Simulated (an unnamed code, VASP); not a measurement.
**One calculation of ReB2, two programs**

```
CELL_PARAMETERS angstrom
2.87275 0.00000 0.00000
-1.43637 2.48787 0.00000
0.00000 0.00000 7.41698
ATOMIC_POSITIONS crystal
Re 0.33333 0.66667 0.25000
Re 0.66667 0.33333 0.75000
B 0.33333 0.66667 0.54790
B 0.66667 0.33333 0.04790
B 0.33333 0.66667 0.95210
B 0.66667 0.33333 0.45210
```

Alike in both runs: functional LDA; k mesh 15 × 15 × 6; occupations gaussian, width 0.1 eV; no spin polarisation.

The unnamed code relaxed the structure, and its values are those at the end. VASP's run is a single point on that final structure, the one shown.

|  | VASP | unnamed code |
| --- | --- | --- |
| version | VASP 6.6.1 | unnamed code |
| potentials or method | VASP PAW LDA potentials, release 64 (Re, B) | scalar-relativistic, plane waves, PAW |
| plane-wave cutoff (eV) | 520 | 420 |
| valence electrons in the cell | 26 | 42 |

VASP gave:

| Property | Result |
| --- | --- |
| gap on the k mesh at the Fermi level (eV) | none |
| pressure (GPa) | 2.7 |
| rms of the force components (eV/Å) | 0.018 |

**Question.** Which values does the unnamed code return?

**Answer.** gap on the k mesh at the Fermi level (eV): none; pressure (GPa): 0.0; rms of the force components (eV/Å): 0.000.

LDA's correlation is that of Perdew and Zunger in VASP and of Perdew and Wang (1992) in the unnamed code. A gap of «none» marks a metal or a gap that the smearing closes. VASP's potentials hold 26 valence electrons a cell and the unnamed code's 42, so a difference there can come from the potentials and not from the codes.

Spin-orbit coupling is off throughout.

Time and hardware:

|  | unnamed code | VASP |
| --- | --- | --- |
| wall time | 25 s | not given |
| run on | 2 threads | 1 core |
| processor | Arm Neoverse V2 | Intel Xeon 6975P-C (Granite Rapids) |
| launch command | `dft run input.yaml --threads 2 --pin off --max-ram 5120MiB --backend cpu --events-out ev --progress --plain --runs-dir out` | `mpirun -np 1 vasp_std > vasp.out` |

Each time is that of a single run on a host shared with other jobs, which can slow it. The unnamed code's time covers its whole relaxation, of 7 steps. The unnamed code was a development build.
